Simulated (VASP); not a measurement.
Input of a VASP 6.6.1 run:

Contents of INCAR:

```
SYSTEM = FeCo
PREC = Accurate
ENCUT = 600
EDIFF = 1E-8
ISMEAR = -1
SIGMA = 0.05
LREAL = .False.
LASPH = .True.
NELM = 200
ALGO = Normal
ISIF = 2
LWAVE = .False.
LCHARG = .True.
ISPIN = 2
MAGMOM = 2.6 1.8
LORBIT = 11
LMAXMIX = 4
GGA = CA
IBRION = 8
NSW = 1
GGA_COMPAT = .False.
```

KPOINTS

```
Automatic mesh
0
Gamma
  14 14 14
  0 0 0
```

POSCAR

```
FeCo
1.0
    2.7645024693      0.0000000000      0.0000000000
    0.0000000000      2.7645024693      0.0000000000
    0.0000000000      0.0000000000      2.7645024693
Fe Co
1 1
Direct
    0.5000000000      0.5000000000      0.5000000000
    0.0000000000      0.0000000000      0.0000000000
```

Potentials or basis: VASP PAW LDA potentials, release 64 (Fe, Co).

Command:

```bash
$ cat potpaw_LDA.64/Fe/POTCAR potpaw_LDA.64/Co/POTCAR > POTCAR
$ mpirun -np 1 vasp_std > vasp.out
```

(1) Estimate the highest phonon frequency at Γ.

(2) What does it give for the net moment?

(3) What does it give for the site moments?

Answers

(1) 237 cm⁻¹.

(2) 4.26 μB per cell.

(3) Fe +2.53; Co +1.68 μB.

Caveat: the cell stands under pressure or tension, which shifts response properties.

The LDA phonon run behind this took 11 min (wall time) on one MPI rank of virtual AMD Turin. The host was shared with other jobs, which can slow a run.
